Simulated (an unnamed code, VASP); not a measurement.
Ti: VASP beside the unnamed code

Contents of INCAR:

```
PREC = Accurate ; ENCUT = 520
EDIFF = 1E-6 ; ISMEAR = 0
SIGMA = 0.15 ; LREAL = F
LASPH = T ; NELM = 60
ALGO = Fast ; ISIF = 2
LWAVE = F ; LCHARG = F
GGA = PE ; NBANDS = 25
```

Contents of KPOINTS:

```
regular mesh
0
Gamma
  12 12 14
```

POSCAR

```
Ti
1.0
    4.5790987804      0.0000000000      0.0000000000
   -2.2895493902      3.9656158702      0.0000000000
    0.0000000000      0.0000000000      2.4920000000
Ti
3
Direct
    0.0000000000      0.0000000000      0.0000000000
    0.3333333333      0.6666666667      0.5000000000
    0.6666666667      0.3333333333      0.5000000000
```

Input for the unnamed code:

```yaml
crystal:
  lattice:
    - [4.5790987804, 0.0, 0.0]
    - [-2.2895493902, 3.9656158702, 0.0]
    - [0.0, 0.0, 2.492]
  atoms:
    - { symbol: Ti, position: [0.0, 0.0, 0.0] }
    - { symbol: Ti, position: [0.3333333333, 0.6666666667, 0.5] }
    - { symbol: Ti, position: [0.6666666667, 0.3333333333, 0.5] }
basis:
  ecutwfc: 520.0
kpoints:
  mp_grid: { grid: [12, 12, 14] }
hamiltonian:
  xc: pbe
  pseudopotentials: { kind: paw, paw: { folder: soft_1 } }
scf:
  occupations: { method: gaussian, width: 0.15 }
output:
  forces: true
  stress: true
  eigenvalues: true
```

Alike in both runs: task single point; functional PBE; k mesh 12 × 12 × 14; occupations gaussian, width 0.15 eV; no spin polarisation.

|  | VASP | unnamed code |
| --- | --- | --- |
| version | VASP 6.6.1 | unnamed code |
| potentials or method | VASP PAW PBE potentials, release 64 (Ti_sv) | scalar-relativistic, plane waves, PAW |
| plane-wave cutoff (eV) | 520 | 520 |
| valence electrons in the cell | 36 | 36 |

```csv
,VASP,unnamed code,unnamed code less VASP
gap on the k mesh at the Fermi level (eV),none,none,-
pressure (GPa),17.7,18.6,+0.89
"traceless stress, the component that is largest in VASP (GPa)",7.87,7.74,-0.122
```

A gap of «none» marks a metal or a gap that the smearing closes. The functional is the same, so the differences come from potentials, cutoffs and numerics.

Run times:

- unnamed code: 13 s of wall time on 2 threads of an Arm Neoverse N1, started by `dft run input.yaml --threads 2 --pin off --max-ram 4096MiB --backend cpu --events-out ev --progress --plain --runs-dir out`.

Each time is that of a single run on a host shared with other jobs, which can slow it. A run may also have computed things that aren't shown. The unnamed code was a development build.
